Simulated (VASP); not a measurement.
# PN: single point with PBE+D3(BJ)

The system is PN.

```
CELL_PARAMETERS angstrom
1.32970 -2.99181 0.00000
1.32970 2.99181 0.00000
0.00000 0.00000 2.74433
ATOMIC_POSITIONS crystal
P 0.00000 0.00000 0.00000
N 0.50000 0.50000 0.50000
```

The cell was generated, and may not be a known phase.

* Program: VASP 6.6.1
* Task: single point
* Functional: PBE
* Dispersion: D3(BJ)
* Potentials or basis: VASP PAW PBE potentials, release 64 (P, N)
* Cutoff: 600 eV
* k mesh: 8 × 8 × 6
* Occupations: gaussian, width 0.1 eV
* Spin: collinear spin, ferromagnetic start
* Starting moments: [0.0, 1.0] μB
* Dipole correction: no
* Further INCAR settings: ALGO = Normal; EDIFF = 1e-06; NBANDS = 16

| Property | Result |
| --- | --- |
| Pressure | -2.5 GPa |
| Band gap on the k mesh | zero (filled and empty bands overlap) |
| Net moment | 0.00 μB per cell |
| Valence electrons inside the program's atomic spheres | P 2.29; N 3.69 |
| Dispersion energy per atom | -0.301 eV |

Stress tensor (GPa, compression positive):
```
-1.01  0.00  0.00
 0.00 -1.98  0.00
 0.00  0.00 -4.60
```

Levels at points of the mesh, in eV from the Fermi level:
Spin up:
| k point | band 3 | band 4 | band 5 | band 6 | band 7 | band 8 |
| --- | --- | --- | --- | --- | --- | --- |
| (0.00, 0.00, 0.00) | -4.81 | -4.58 | -3.76 | 4.65 | 4.84 | 5.61 |
| (0.50, 0.00, 0.00) | -3.93 | -3.82 | -1.73 | 2.45 | 3.10 | 3.25 |
| (0.50, 0.50, 0.00) | -5.58 | -5.10 | -2.40 | 3.06 | 4.95 | 10.09 |
| (0.00, 0.00, 0.50) | -3.32 | -2.48 | 1.43 | 1.81 | 3.90 | 4.24 |
| (0.50, 0.00, 0.50) | -10.26 | -7.88 | -2.24 | 0.66 | 6.02 | 6.52 |
| (0.50, 0.50, 0.50) | -5.11 | -4.18 | -3.50 | 3.39 | 3.55 | 3.98 |
Spin down:
```tsv
k point	band 3	band 4	band 5	band 6	band 7	band 8
(0.00, 0.00, 0.00)	-4.81	-4.58	-3.76	4.65	4.84	5.61
(0.50, 0.00, 0.00)	-3.93	-3.82	-1.73	2.45	3.10	3.25
(0.50, 0.50, 0.00)	-5.58	-5.10	-2.40	3.06	4.95	10.09
(0.00, 0.00, 0.50)	-3.32	-2.48	1.43	1.81	3.90	4.24
(0.50, 0.00, 0.50)	-10.26	-7.88	-2.24	0.66	6.02	6.52
(0.50, 0.50, 0.50)	-5.11	-4.18	-3.50	3.39	3.55	3.98
```

It took 53 s on 1 thread of Intel(R) Xeon(R) Processor (Emerald Rapids), on a shared host, peak memory 0.2 GiB.

Caveat: the k points lie up to 0.38 Å⁻¹ apart, too coarse for converged energies and pressures of a metal.
